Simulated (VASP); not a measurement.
# MgH2 (I4_1/amd) in VASP: further runs, part 2 of 2

VASP 6.6.1.

**4. Single point, PBE (11.78 Å³/atom)**

This run uses another cell than the first one, of 11.78 Å³/atom.

INCAR reads:

```
SYSTEM = MgH2
PREC = Accurate
ENCUT = 520
EDIFF = 1E-6
ISMEAR = 0
SIGMA = 0.02
LREAL = .FALSE.
LASPH = .TRUE.
NELM = 60
ALGO = Normal
ISIF = 2
LWAVE = .FALSE.
LCHARG = .FALSE.
GGA = PE
NBANDS = 13
```

KPOINTS reads:

```
Automatic mesh
0
G
  8 8 8
  0 0 0
```

POSCAR reads:

```
MgH2
1.0
   -1.9220690199      1.9220690199      4.7838966567
    1.9220690199     -1.9220690199      4.7838966567
    1.9220690199      1.9220690199     -4.7838966567
Mg H
2 4
Direct
    0.0000000000      0.0000000000      0.0000000000
    0.7500000000      0.2500000000      0.5000000000
    0.7907061674      0.7907061674      0.0000000000
    0.9592938326      0.4592938326      0.5000000000
    0.5407061674      0.0407061674      0.5000000000
    0.2092938326      0.2092938326      0.0000000000
```

Potentials or basis: VASP PAW PBE potentials, release 64 (Mg, H).

The run is started by

```sh
$ cat potpaw_PBE.64/Mg/POTCAR potpaw_PBE.64/H/POTCAR > POTCAR
$ mpirun -np 1 vasp_std > vasp.out
```

OUTCAR:

```text
SYSTEM = MgH2
   PREC = Accurate
   ENCUT = 520
   EDIFF = 1E-6
   ISMEAR = 0
   LREAL = .FALSE.
   LASPH = .TRUE.
   NELM = 60
   ISIF = 2
   GGA = PE

 ion  position               nearest neighbor table
   1  0.000  0.000  0.000-   5 1.96   4 1.96   5 1.96   4 1.96   3 2.00   6 2.00   2 3.07   2 3.07
                             2 3.07   2 3.07
   2  0.750  0.250  0.500-   3 1.96   6 1.96   3 1.96   6 1.96   5 2.00   4 2.00   1 3.07   1 3.07
                             1 3.07   1 3.07
   3  0.791  0.791  0.000-   2 1.96   2 1.96   1 2.00
   4  0.959  0.459  0.500-   1 1.96   1 1.96   2 2.00
   5  0.541  0.041  0.500-   1 1.96   1 1.96   2 2.00
   6  0.209  0.209  0.000-   2 1.96   2 1.96   1 2.00

  LATTYP: Found a body centered tetragonal cell.
 ALAT       =     3.8441380398
 C/A-ratio  =     2.4889307341

  Lattice vectors:

 A1 = (  -1.9220690199,   1.9220690199,   4.7838966567)
 A2 = (   1.9220690199,  -1.9220690199,   4.7838966567)
 A3 = (   1.9220690199,   1.9220690199,  -4.7838966567)

Analysis of symmetry for initial positions (statically):
=====================================================================
 Subroutine PRICEL returns:
 Original cell was already a primitive cell.

 Routine SETGRP: Setting up the symmetry group for a
 body centered tetragonal supercell.

 Subroutine GETGRP returns: Found 16 space group operations
 (whereof  8 operations were pure point group operations)
 out of a pool of 16 trial point group operations.

The static configuration has the point symmetry D_2d.
 The point group associated with its full space group is D_4h.

Analysis of symmetry for dynamics (positions and initial velocities):
=====================================================================
 Subroutine PRICEL returns:
 Original cell was already a primitive cell.

 Routine SETGRP: Setting up the symmetry group for a
 body centered tetragonal supercell.

 Subroutine GETGRP returns: Found 16 space group operations
 (whereof  8 operations were pure point group operations)
 out of a pool of 16 trial point group operations.

[... 147 lines left out ...]

 number of electron       8.0000000 magnetization

 Free energy of the ion-electron system (eV)
  ---------------------------------------------------
  ext. energy  EPLUGINS =         0.00000000
  ---------------------------------------------------
  free energy    TOTEN  =       -17.46031146 eV

  energy without entropy =      -17.46031146  energy(sigma->0) =      -17.46031146

 E-fermi :  -0.5198     XC(G=0):  -7.7626

 val. band max:       -0.6059430402   @ k =   0.0000   0.0000   0.0000
 cond. band min:       2.8111164951   @ k =  -0.3750   0.3750   0.0000
 fundamental gap:      3.4170595353
 Fermi energy:        -0.5198007783

 k-point     1 :       0.0000    0.0000    0.0000
  band No.  band energies     occupation
      1      -7.1506      2.00000
      2      -2.6108      2.00000
      3      -2.3370      2.00000
      4      -0.6059      2.00000
      5       4.1748      0.00000
      6       5.8704      0.00000
      7       5.8704      0.00000
      8       6.3809      0.00000
      9       6.3809      0.00000
     10       7.4011      0.00000
     11       8.5609      0.00000
     12      13.7166      0.00000
     13      13.7892      0.00000
[... 354 lines left out ...]
  band No.  band energies     occupation
      1      -4.7607      2.00000
      2      -3.7737      2.00000
      3      -2.9293      2.00000
      4      -1.8687      2.00000
      5       2.8517      0.00000
      6       4.7343      0.00000
      7       4.9684      0.00000
      8       5.8031      0.00000
      9       7.4251      0.00000
     10       8.0379      0.00000
     11      11.0314      0.00000
     12      11.2597      0.00000
     13      11.9356      0.00000

 [... further k-points ...]

------------------------ aborting loop because EDIFF is reached ----------------------------------------

  FORCE on cell =-STRESS in cart. coord.  units (eV):
  Direction    XX          YY          ZZ          XY          YZ          ZX
  --------------------------------------------------------------------------------------
  -------------------------------------------------------------------------------------
  Total       -0.6297032     -0.6297032     -0.6573431      0.0000000     -0.0000000      0.0000000
  in kB      -14.2714057    -14.2714057    -14.8978286      0.0000000     -0.0000000      0.0000000
  external PRESSURE =     -14.4802134 kB  Pullay stress =       0.0000000 kB

 VOLUME and BASIS-vectors are now :
 -----------------------------------------------------------------------------
  energy-cutoff  :      520.00
  volume of cell :       70.69
      direct lattice vectors                 reciprocal lattice vectors
    -1.922069020  1.922069020  4.783896657     0.000000000  0.260136340  0.104517308
     1.922069020 -1.922069020  4.783896657     0.260136340  0.000000000  0.104517308
     1.922069020  1.922069020 -4.783896657     0.260136340  0.260136340  0.000000000

 POSITION                                       TOTAL-FORCE (eV/Angst)
 -----------------------------------------------------------------------------------
      0.00000      0.00000      0.00000        -0.000000     -0.000000      0.000000
      0.00000      1.92207      2.39195        -0.000000     -0.000000      0.000000
      0.00000      0.00000      7.56531        -0.000000     -0.000000      0.001241
      0.00000      1.92207      4.39443         0.000000      0.000000     -0.001241
      0.00000      1.92207      0.38947        -0.000000     -0.000000      0.001241
      0.00000      0.00000      2.00248         0.000000      0.000000     -0.001241
 -----------------------------------------------------------------------------------
    total drift:                                0.000000     -0.000000     -0.000000

  FREE ENERGIE OF THE ION-ELECTRON SYSTEM (eV)
  ---------------------------------------------------
  free  energy   TOTEN  =       -17.4603114596 eV

  energy  without entropy=      -17.4603114596  energy(sigma->0) =      -17.46031146
```

stdout:

```text
POSCAR found type information on POSCAR MgH
 POSCAR found :  2 types and       6 ions
 scaLAPACK will be used
 LDA part: xc-table for (Slater+PW92), standard interpolation
 POSCAR, INCAR and KPOINTS ok, starting setup
 FFT: planning ... GRIDC
 FFT: planning ... GRID_SOFT
 FFT: planning ... GRID
 WAVECAR not read
 entering main loop
```

Wall time 48 s (1 thread of Intel Xeon 8481C, shared host); peak memory 0.28 GiB.

What came out:

- Free energy: -17.4603 eV
- Pressure: -1.4 GPa
- Band gap on the k mesh: 3.42 eV (least direct gap 4.70 eV)

**5. Summary**

| cell | k mesh | smearing | gap on the mesh (eV) | pressure (GPa) |
| --- | --- | --- | --- | --- |
| a = 5.631 Å, angles 139.2, 139.2, 59.1°, 6 atoms, atomic positions A | 8 × 8 × 8 | gaussian 0.02 eV | 3.22 | -3.7 |
| a = 5.444 Å, angles 139.1, 139.1, 59.3°, 6 atoms, atomic positions B | 6 × 6 × 6 | gaussian 0.1 eV | 3.53 | -0.2 |
| a = 5.502 Å, angles 139.1, 139.1, 59.2°, 6 atoms, atomic positions C | 8 × 8 × 8 | gaussian 0.02 eV | 3.42 | -1.4 |

Alike in all rows: task single point; level PBE; potentials or basis VASP PAW PBE potentials, release 64 (Mg, H); no spin polarisation; cutoff (eV) 520.

Caveats: the cell stands under tension (at least some runs).

Absolute energies hang on the potentials; compare differences alone.
